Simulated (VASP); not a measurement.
# AlGa2 (P-3m1) in VASP: further runs

AlGa2 is run at these levels: PBE; tasks: single point, relaxation of cell and atoms.

Program: VASP 6.6.1. These are calculated values, not measurements. Logs are shortened: lines on timing, memory, paths and dates and some standing lists are left out, and cuts for length are marked.

## 1. The cell of the first run

It takes space group P-3m1 (No. 164, trigonal). The conventional cell has a = 4.401 Å, b = 4.401 Å, c = 3.078 Å, α = 90.00°, β = 90.00°, γ = 120.00°. Al (site symmetry -3m) has 12 Ga at 2.85 to 3.11 Å and 2 Al at 3.08 Å within 3.8 Å. Within 3.4 Å of Ga (site symmetry 3m) lie 5 Ga at 2.59 to 3.08 Å and 6 Al at 2.85 to 3.11 Å.

The cell was generated, and may not be a known phase.

## 2. Single point, PBE

INCAR

```
ALGO = Normal ; EDIFF = 1E-7
ENCUT = 520 ; GGA = PE
ISIF = 2 ; ISMEAR = 0
LASPH = True ; LCHARG = False
LREAL = False ; LWAVE = False
NBANDS = 22 ; NELM = 60
PREC = Accurate ; SIGMA = 0.1
```

KPOINTS

```
k-points
0
Gamma
  6 6 6
```

POSCAR

```
AlGa2
1.0
    4.4007339600      0.0000000000      0.0000000000
   -2.2003669800      3.8111474000      0.0000000000
    0.0000000000      0.0000000000      3.0778084700
Al Ga
1 2
Direct
    0.0000000000      0.0000000000      0.0000000000
    0.3333333300      0.6666666700      0.4199999900
    0.6666666700      0.3333333300      0.5800000100
```

Potentials or basis: VASP PAW PBE potentials, release 64 (Al, Ga_d).

Started as:

```bash
> cat potpaw_PBE.64/Al/POTCAR potpaw_PBE.64/Ga_d/POTCAR > POTCAR
> mpirun -np 1 vasp_std > vasp.out
```

OUTCAR:

```text
EDIFF = 1E-7
   ENCUT = 520
   GGA = PE
   ISIF = 2
   ISMEAR = 0
   LASPH = True
   LREAL = False
   NELM = 60
   PREC = Accurate

 ion  position               nearest neighbor table
   1  0.000  0.000  0.000-   2 2.85   3 2.85   2 2.85   3 2.85   3 2.85   2 2.85   3 3.11   2 3.11
                             2 3.11   3 3.11   3 3.11   2 3.11
   2  0.333  0.667  0.420-   3 2.59   3 2.59   3 2.59   1 2.85   1 2.85   1 2.85   1 3.11   1 3.11
                             1 3.11
   3  0.667  0.333  0.580-   2 2.59   2 2.59   2 2.59   1 2.85   1 2.85   1 2.85   1 3.11   1 3.11
                             1 3.11

  LATTYP: Found a hexagonal cell.
 ALAT       =     4.4007339600
 C/A-ratio  =     0.6993852612

  Lattice vectors:

 A1 = (   4.4007339600,   0.0000000000,   0.0000000000)
 A2 = (  -2.2003669800,   3.8111474000,   0.0000000000)
 A3 = (   0.0000000000,   0.0000000000,   3.0778084700)

Analysis of symmetry for initial positions (statically):
=====================================================================
 Subroutine PRICEL returns:
 Original cell was already a primitive cell.

 Routine SETGRP: Setting up the symmetry group for a
 hexagonal supercell.

 Subroutine GETGRP returns: Found 12 space group operations
 (whereof 12 operations were pure point group operations)
 out of a pool of 24 trial point group operations.

The static configuration has the point symmetry D_3d.

Analysis of symmetry for dynamics (positions and initial velocities):
=====================================================================
 Subroutine PRICEL returns:
 Original cell was already a primitive cell.

 Routine SETGRP: Setting up the symmetry group for a
 hexagonal supercell.

 Subroutine GETGRP returns: Found 12 space group operations
 (whereof 12 operations were pure point group operations)
 out of a pool of 24 trial point group operations.

The dynamic configuration has the point symmetry D_3d.

 Subroutine INISYM returns: Found 12 space group operations
 (whereof 12 operations are pure point group operations),
 and found     1 'primitive' translations

----------------------------------------------------------------------------------------

                                     Primitive cell

  volume of cell :      51.6205

  direct lattice vectors                    reciprocal lattice vectors
     4.400733960  0.000000000  0.000000000     0.227234822  0.131194086  0.000000000
    -2.200366980  3.811147400  0.000000000     0.000000000  0.262388172  0.000000000
     0.000000000  0.000000000  3.077808470     0.000000000  0.000000000  0.324906507

  length of vectors
     4.400733960  4.400733956  3.077808470     0.262388172  0.262388172  0.324906507

  position of ions in fractional coordinates (direct lattice)
     0.000000000  0.000000000  0.000000000
     0.333333330  0.666666670  0.419999990
     0.666666670  0.333333330  0.580000010

  ion indices of the primitive-cell ions
   primitive index   ion index
                 1           1
                 2           2
                 3           3

----------------------------------------------------------------------------------------

 KPOINTS: k-points

Automatic generation of k-mesh.
 Grid dimensions read from file:
 generate k-points for:    6    6    6

 Generating k-lattice:

  Cartesian coordinates                     Fractional coordinates (reciprocal lattice)
     0.037872470  0.021865681  0.000000000     0.166666667 -0.000000000  0.000000000
     0.000000000  0.043731362  0.000000000     0.000000000  0.166666667  0.000000000
     0.000000000  0.000000000  0.054151085     0.000000000  0.000000000  0.166666667

  Length of vectors
     0.043731362  0.043731362  0.054151085

  Shift w.r.t. Gamma in fractional coordinates (k-lattice)
     0.000000000  0.000000000  0.000000000

 Subroutine IBZKPT returns following result:
 ===========================================

 Found     34 irreducible k-points:

 Following reciprocal coordinates:
            Coordinates               Weight
  0.000000  0.000000  0.000000      1.000000
  0.166667  0.000000  0.000000      6.000000
  0.333333 -0.000000  0.000000      6.000000
  0.500000  0.000000  0.000000      3.000000
  0.166667  0.166667  0.000000      6.000000
  0.333333  0.166667  0.000000     12.000000
[... 16 lines left out ...]
  0.500000  0.000000  0.333333      6.000000
  0.166667  0.166667  0.333333     12.000000
 [... further k-points ...]
   k-points           NKPTS =     34   k-points in BZ     NKDIM =     34   number of bands    NBANDS=     22
   number of dos      NEDOS =    301   number of ions     NIONS =      3
   total plane-waves  NPLWV =  31104
   dimension x,y,z NGX =    36 NGY =   36 NGZ =   24
   dimension x,y,z NGXF=    72 NGYF=   72 NGZF=   48
   ions per type =               1   2
   NGX,Y,Z   is equivalent  to a cutoff of  13.60, 13.60, 12.96 a.u.
   NGXF,Y,Z  is equivalent  to a cutoff of  27.20, 27.20, 25.93 a.u.
 SYSTEM =  unknown system
   PREC   = accura    normal or accurate (medium, high low for compatibility)
   ISTART =      0    job   : 0-new  1-cont  2-samecut
   ICHARG =      2    charge: 1-file 2-atom 10-const
   ISPIN  =      1    spin polarized calculation?
   LNONCOLLINEAR =      F non collinear calculations
   LSORBIT =      F    spin-orbit coupling
   LASPH  =      T    aspherical Exc in radial PAW
   ENCUT  =  520.0 eV  38.22 Ry    6.18 a.u.   8.18  8.18  5.72*2*pi/ulx,y,z
   NELM   =     60;   NELMIN=  2; NELMDL= -5     # of ELM steps
   EDIFF  = 0.1E-06   stopping-criterion for ELM
   LREAL  =      F    real-space projection
   EDIFFG = 0.1E-05   stopping-criterion for IOM
   NSW    =      0    number of steps for IOM
   IBRION =     -1    ionic relax: 0-MD 1-quasi-New 2-CG
   NFREE  =      0    steps in history (QN), initial steepest desc. (CG)
   ISIF   =      2    stress and relaxation
   ISYM   =      2    0-nonsym 1-usesym 2-fastsym
   POTIM  = 0.5000    time-step for ionic-motion
   TEBEG  =    0.0;   TEEND  =   0.0 temperature during run
   PSTRESS=    0.0 pullay stress
   NELECT =      29.0000    total number of electrons
   NUPDOWN=      -1.0000    fix difference up-down
   EMIN   =  10.00;   EMAX   =-10.00  energy-range for DOS
   EFERMI =   0.00;   METHOD = LEGACY
   ISMEAR =     0;   SIGMA  =   0.10  broadening in eV -4-tet -1-fermi 0-gaus
   EFERMI_NEDOS =   21; number of points for ismear=-14 and -15
   IALGO  =     38    algorithm
   IMIX   =      4    mixing-type and parameters
     AMIX     =   0.40;   BMIX     =  1.00
     AMIX_MAG =   1.60;   BMIX_MAG =  1.00
  volume/ion in A,a.u.               =      17.21       116.12
  Fermi-wavevector in a.u.,A,eV,Ry     =   1.350828  2.552695 24.827040  1.824736
  Thomas-Fermi vector in A             =   2.478300
   LORBIT       =      0    0 simple, 1 ext, 2 COOP (PROOUT), +10 PAW based schemes
   GGA     = PE    functional components
   LHFCALC =     F    Hartree Fock is set to
   AEXX    =    0.0000 exact exchange contribution
   IVDW    =     0    specifies the selected vdW correction
   LEPSILON=     F    determine dielectric tensor
   LRPA    =     F    only Hartree local field effects (RPA)
 non-spin polarized calculation
 Gauss-broadening in eV      SIGMA  =   0.10
  energy-cutoff  :      520.00
  volume of cell :       51.62
 maximum number of plane-waves:      1416
 NGX is ok and might be reduce to    36

 number of electron      29.0000010 magnetization

 Free energy of the ion-electron system (eV)
  ---------------------------------------------------
  ext. energy  EPLUGINS =         0.00000000
  ---------------------------------------------------
  free energy    TOTEN  =        -9.16619230 eV

  energy without entropy =       -9.16250269  energy(sigma->0) =       -9.16434749

 E-fermi :   6.7959     XC(G=0): -10.9946

 val. band max:        6.7113045599   @ k =   0.1667   0.1667   0.0000
 cond. band min:       6.8817335115   @ k =   0.1667   0.1667   0.1667
 fundamental gap:      0.1704289515
 Fermi energy:         6.7959159112

 k-point     1 :       0.0000    0.0000    0.0000
  band No.  band energies     occupation
      1      -8.2822      2.00000
      2      -8.2219      2.00000
      3      -8.2219      2.00000
      4      -8.1624      2.00000
      5      -8.1624      2.00000
      6      -8.1266      2.00000
[... 14 lines left out ...]
     21      19.6817      0.00000
     22      20.2554      0.00000

 k-point     2 :       0.1667    0.0000    0.0000
  band No.  band energies     occupation
      1      -8.2834      2.00000
      2      -8.2636      2.00000
      3      -8.2593      2.00000
      4      -8.1497      2.00000
      5      -8.1327      2.00000
      6      -8.1019      2.00000
[... 14 lines left out ...]
     21      18.4377      0.00000
     22      19.0469      0.00000

 k-point     3 :       0.3333   -0.0000    0.0000
  band No.  band energies     occupation
      1      -8.3143      2.00000
      2      -8.2977      2.00000
      3      -8.2821      2.00000
      4      -8.1640      2.00000
      5      -8.1190      2.00000
      6      -8.0617      2.00000
[... 14 lines left out ...]
     21      16.3924      0.00000
     22      16.5789      0.00000
[... 476 lines left out ...]
 k-point    23 :       0.5000    0.0000    0.3333
  band No.  band energies     occupation
      1      -8.3094      2.00000
      2      -8.3050      2.00000
      3      -8.2559      2.00000
      4      -8.2129      2.00000
      5      -8.1306      2.00000
      6      -8.0852      2.00000
[... 14 lines left out ...]
     21      15.0537      0.00000
     22      16.0805      0.00000

 k-point    24 :       0.1667    0.1667    0.3333
  band No.  band energies     occupation
      1      -8.3139      2.00000
      2      -8.2812      2.00000
      3      -8.2316      2.00000
      4      -8.1967      2.00000
      5      -8.1496      2.00000
      6      -8.0684      2.00000
[... 14 lines left out ...]
     21      13.7670      0.00000
     22      14.3974      0.00000

 [... further k-points ...]

------------------------ aborting loop because EDIFF is reached ----------------------------------------

  FORCE on cell =-STRESS in cart. coord.  units (eV):
  Direction    XX          YY          ZZ          XY          YZ          ZX
  --------------------------------------------------------------------------------------
  -------------------------------------------------------------------------------------
  Total        2.5859588      2.5859588     -0.3878984     -0.0000000      0.0000000      0.0000000
  in kB       80.2619534     80.2619532    -12.0394368     -0.0000000      0.0000000      0.0000000
  external PRESSURE =      49.4948233 kB  Pullay stress =       0.0000000 kB

 VOLUME and BASIS-vectors are now :
 -----------------------------------------------------------------------------
  energy-cutoff  :      520.00
  volume of cell :       51.62
      direct lattice vectors                 reciprocal lattice vectors
     4.400733960  0.000000000  0.000000000     0.227234822  0.131194086  0.000000000
    -2.200366980  3.811147400  0.000000000     0.000000000  0.262388172  0.000000000
     0.000000000  0.000000000  3.077808470     0.000000000  0.000000000  0.324906507

 POSITION                                       TOTAL-FORCE (eV/Angst)
 -----------------------------------------------------------------------------------
      0.00000      0.00000      0.00000        -0.000000      0.000000      0.000000
     -0.00000      2.54076      1.29268         0.000000      0.000000     -0.172379
      2.20037      1.27038      1.78513        -0.000000     -0.000000      0.172379
 -----------------------------------------------------------------------------------
    total drift:                                0.000000      0.000000     -0.000000

  FREE ENERGIE OF THE ION-ELECTRON SYSTEM (eV)
  ---------------------------------------------------
  free  energy   TOTEN  =        -9.1661923003 eV

  energy  without entropy=       -9.1625026877  energy(sigma->0) =       -9.16434749
```

It took 71 s on 1 thread of AMD EPYC 9755, shared host; peak memory 0.15 GiB.

Results:

```
Free energy            : -9.1662 eV
Pressure               : 4.9 GPa
Largest force          : 0.172 eV/Å
Band gap on the k mesh : zero (an odd number of electrons rules out a gap without spin polarisation)
```

Forces in eV/Å, atoms in the order of the input:
```
Al   0.000  0.000  0.000
Ga   0.000  0.000 -0.172
Ga   0.000  0.000  0.172
```

Caveat: the stress differs along the axes, from -1 to 8 GPa.

(Part 1 of 2 ends here.)

The gap in the log of VASP goes by the Fermi energy; the results here count the filled bands.